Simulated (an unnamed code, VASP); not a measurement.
# Y2Si: VASP beside the unnamed code

Contents of INCAR:

```
PREC = Accurate
ENCUT = 600
EDIFF = 1E-6
ISMEAR = 0
SIGMA = 0.1
LREAL = F
LASPH = T
NELM = 100
ALGO = Normal
ISIF = 3
LWAVE = F
LCHARG = F
GGA = PE
IBRION = 2
NSW = 90
EDIFFG = -0.04
```

KPOINTS

```
regular mesh
0
Gamma
  4 4 4
```

The input POSCAR:

```
Y2Si
1.0
    0.0000000000      4.0998718748      4.0998718748
    4.0998718748      0.0000000000      4.0998718748
    4.0998718748      4.0998718748      0.0000000000
Y Si
4 2
Direct
    0.6250000000      0.6250000000      0.6250000000
    0.1250000000      0.6250000000      0.6250000000
    0.6250000000      0.6250000000      0.1250000000
    0.6250000000      0.1250000000      0.6250000000
    0.0000000000      0.0000000000      0.0000000000
    0.2500000000      0.2500000000      0.2500000000
```

Input for the unnamed code:

```yaml
crystal:
  lattice:
    - [0.0, 4.0998718748, 4.0998718748]
    - [4.0998718748, 0.0, 4.0998718748]
    - [4.0998718748, 4.0998718748, 0.0]
  atoms:
    - { symbol: "Y", position: [0.625, 0.625, 0.625] }
    - { symbol: "Y", position: [0.125, 0.625, 0.625] }
    - { symbol: "Y", position: [0.625, 0.625, 0.125] }
    - { symbol: "Y", position: [0.625, 0.125, 0.625] }
    - { symbol: Si, position: [0.0, 0.0, 0.0] }
    - { symbol: Si, position: [0.25, 0.25, 0.25] }
basis:
  ecutwfc: 420
kpoints:
  mp_grid: { grid: [4, 4, 4] }
hamiltonian:
  xc: pbe
scf:
  occupations: { method: gaussian, width: 0.1 }
  lower_state_search: "off"
output:
  forces: true
  stress: true
  eigenvalues: true
relax:
  adjacent_minimum: "off"
  f_tol: 0.04
  max_steps: 70
  cell: { stress_tol: 0.4 }
```

Alike in both runs: task relaxation of cell and atoms; functional PBE; k mesh 4 × 4 × 4; occupations gaussian, width 0.1 eV; no spin polarisation.

```csv
,VASP,unnamed code
version,VASP 6.6.1,unnamed code
potentials or method,"VASP PAW PBE potentials, release 64 (Y_sv, Si)","scalar-relativistic, plane waves, PAW"
plane-wave cutoff (eV),600,420
valence electrons in the cell,52,52
```

```csv
,VASP,unnamed code,unnamed code less VASP
"gap on the k mesh at the Fermi level, each at its own relaxed structure (eV)",none,none,-
relaxed volume (Å³/atom),26.24,26.42,+0.176
relaxed length of the cell vector where the two differ most in proportion (Å),6.061,6.074,+0.0135
```

A gap of «none» marks a metal or a gap that the smearing closes.

Time and hardware:

|  | VASP | unnamed code |
| --- | --- | --- |
| wall time | not given | 4.6 s |
| run on | 1 core | 1 thread |
| processor | Intel Xeon Platinum 8259CL (Skylake/Cascade Lake) | Intel Xeon 6975P-C (Granite Rapids) |
| launch command | `mpirun -np 1 vasp_std > vasp.out` | `dft run input.yaml --threads 1 --pin off --max-ram 2560MiB --backend cpu --events-out ev --progress --plain --runs-dir out` |

Each time is that of a single run on a host shared with other jobs, which can slow it. The unnamed code's time covers its whole relaxation, of 3 steps. The unnamed code was a development build. These times show the scale of the cost.
